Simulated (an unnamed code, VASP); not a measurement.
## One calculation of Si, two programs

```
CELL_PARAMETERS angstrom
2.72214 2.72214 0.00000
-2.72214 2.72214 0.00000
0.00000 0.00000 5.44407
ATOMIC_POSITIONS crystal
Si 0.00000 0.00000 0.00000
Si 0.00000 0.50000 0.75000
Si 0.50000 0.00000 0.25000
Si 0.50000 0.50000 0.50000
```

Alike in both runs: functional r2SCAN; k mesh 10 × 10 × 7; occupations gaussian, width 0.03 eV; no spin polarisation.

The unnamed code relaxed the structure, and its values are those at the end. VASP's run is a single point on that final structure, the one shown.

|  | VASP | unnamed code |
| --- | --- | --- |
| version | VASP 6.6.1 | unnamed code |
| potentials or method | VASP PAW PBE potentials, release 64 (Si) | scalar-relativistic, plane waves, PAW |
| plane-wave cutoff (eV) | 520 | 500 |
| valence electrons in the cell | 16 | 16 |

VASP gave:

```
pressure (GPa) : -0.2
```

Problem. What did the unnamed code give for the same quantities?

Solution. Pressure (GPa): 0.0.

VASP's potentials were made for PBE, not for r2SCAN.

Time and hardware:

- unnamed code: 5.7 s of wall time on 4 threads of an Intel Xeon Platinum 8488C (Sapphire Rapids), started by `dft run input.yaml --threads 4 --pin off --max-ram 8192MiB --backend cpu --events-out ev --progress --plain --runs-dir out`.

Each time is that of a single run on a host shared with other jobs, which can slow it. The unnamed code's time covers its whole relaxation, of 4 steps. The unnamed code was a development build.
